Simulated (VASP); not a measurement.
Write the native input for VASP 6.6.1 that does the following.

| Property | Result |
| --- | --- |
| Task | single point |
| Functional | PBE |
| Potentials or basis | VASP PAW PBE potentials, release 64 (Si, Sn_d) |
| Cutoff | 500 eV |
| k mesh | 4 × 4 × 3 |
| Occupations | gaussian, width 0.2 eV |
| Spin | no spin polarisation |
| Dipole correction | no |
| Further INCAR settings | ALGO = Normal; EDIFF = 1e-06; NBANDS = 23 |

The structure of Si4Sn lies in POSCAR:

```
Si4Sn
1.0
    3.5134249379     -3.5166935542      0.0000000000
    3.5134249379      3.5166935542      0.0000000000
    0.0000000000      0.0000000000      4.4804334522
Si Sn
4 1
Direct
    0.2591355793      0.7408644207      0.0000000000
    0.7408644207      0.2591355793      0.0000000000
    0.7413502345      0.7413502345      0.0000000000
    0.2586497655      0.2586497655      0.0000000000
    0.0000000000      0.0000000000      0.5000000000
```

The cell was generated, and may not be a known phase.

One way to write it, as run:

INCAR

```
PREC     = Accurate       # precision mode
ENCUT    = 500            # plane-wave cutoff, eV
EDIFF    = 1E-6           # SCF threshold, eV
ISMEAR   = 0              # smearing method
SIGMA    = 0.2            # smearing width, eV
LREAL    = False          # projectors in reciprocal space
LASPH    = True           # aspherical terms in the spheres
NELM     = 120            # most SCF steps
ALGO     = Normal         # electronic algorithm
ISIF     = 2              # what is computed and relaxed
LWAVE    = False          # write WAVECAR
LCHARG   = False          # write CHGCAR
GGA      = PE             # functional
NBANDS   = 23             # bands
GGA_COMPAT= False
```

KPOINTS

```
Automatic mesh
0
Gamma
  4 4 3
```

Potentials or basis: VASP PAW PBE potentials, release 64 (Si, Sn_d).

Launch:

```bash
$ cat potpaw_PBE.64/Si/POTCAR potpaw_PBE.64/Sn_d/POTCAR > POTCAR
$ mpirun -np 1 vasp_std > vasp.out
```

It gave:

```json
{
 "Pressure": "0.1 GPa",
 "Largest force": "0.005 eV/Å",
 "Band gap on the k mesh": "zero (bands 15 and 16 overlap by 1.52 eV)"
}
```

Caveat: the k points lie up to 0.47 Å⁻¹ apart, too coarse for converged energies and pressures of a metal; spin-orbit coupling is left out, which moves the levels of the heavy elements.

Run time: 24 s on 1 thread of Intel Xeon 8481C (shared host), peak memory 0.21 GiB.
